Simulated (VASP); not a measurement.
A run of VASP 6.6.1:

File INCAR:

```
PREC = Accurate ; ENCUT = 520
EDIFF = 1E-6 ; ISMEAR = 0
SIGMA = 0.02 ; LREAL = F
LASPH = T ; NELM = 120
ALGO = Normal ; ISIF = 2
LWAVE = F ; LCHARG = F
LDIPOL = T ; IDIPOL = 3
DIPOL = 0.5 0.5 0.500 ; GGA = PE
IVDW = 12 ; NBANDS = 16
GGA_COMPAT = F ; NELMDL = -8
```

Contents of KPOINTS:

```
Automatic mesh
0
Gamma
  9 9 1
```

POSCAR

```
ZnO
1.0
    3.1490000000      0.0000000000      0.0000000000
   -1.5745000000      2.7271139965      0.0000000000
    0.0000000000      0.0000000000     28.0000000000
Zn O
1 1
Direct
    0.3333333333      0.6666666667      0.5153035714
    0.6666666667      0.3333333333      0.4846964286
```

Potentials or basis: VASP PAW PBE potentials, release 64 (Zn, O).

Launch:

```sh
$ cat potpaw_PBE.64/Zn/POTCAR potpaw_PBE.64/O/POTCAR > POTCAR
$ mpirun -np 1 vasp_std > vasp.out
```

Hardware: 1 thread of Intel(R) Xeon(R) Processor (Emerald Rapids) (shared host).

Question: Estimate the wall time of this run.

Answer: It took 2.4 min on 1 thread of Intel(R) Xeon(R) Processor (Emerald Rapids), with other jobs on the host, peak memory 0.35 GiB. Counts: scf iterations 27, k points 12.
